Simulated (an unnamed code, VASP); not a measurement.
# One calculation of ZnF2, two programs

```
CELL_PARAMETERS angstrom
4.70347 0.00000 0.00000
0.00000 4.70347 0.00000
0.00000 0.00000 3.12668
ATOMIC_POSITIONS crystal
Zn 0.00000 0.00000 0.00000
Zn 0.50000 0.50000 0.50000
F 0.30319 0.30319 0.00000
F 0.19681 0.80319 0.50000
F 0.69681 0.69681 0.00000
F 0.80319 0.19681 0.50000
```

Alike in both runs: functional r2SCAN; k mesh 6 × 6 × 8; occupations fermi-dirac, width 0.1 eV; no spin polarisation.

The unnamed code relaxed the structure, and its values are those at the end. VASP's run is a single point on that final structure, the one shown.

|  | VASP | unnamed code |
| --- | --- | --- |
| version | VASP 6.6.1 | unnamed code |
| potentials or method | VASP PAW PBE potentials, release 64 (Zn, F) | PAW with the unnamed code's default frozen-core files, scalar-relativistic |
| plane-wave cutoff (eV) | 660 | 500 |
| valence electrons in the cell | 52 | 52 |

The unnamed code gave:

```
pressure (GPa)                     : 0.0
rms of the force components (eV/Å) : 0.000
```

**Question.** Which values does VASP return?

**Answer.** Pressure (GPa): 0.3; rms of the force components (eV/Å): 0.007.

VASP's potentials were made for PBE, not for r2SCAN.

Cost of the runs:

|  | unnamed code | VASP |
| --- | --- | --- |
| wall time | 35 s | not given |
| run on | 2 threads | 1 core |
| processor | Arm Neoverse V1 | Intel Xeon 6975P-C (Granite Rapids) |
| launch command | `dft run input.yaml --threads 2 --pin off --max-ram 6144MiB --backend cpu --events-out ev --progress --plain --runs-dir out` | `mpirun -np 1 vasp_std > vasp.out` |

Each time is that of a single run on a host shared with other jobs, which can slow it. The unnamed code's time covers its whole relaxation, of 6 steps. The unnamed code was a development build. These times show the scale of the cost.
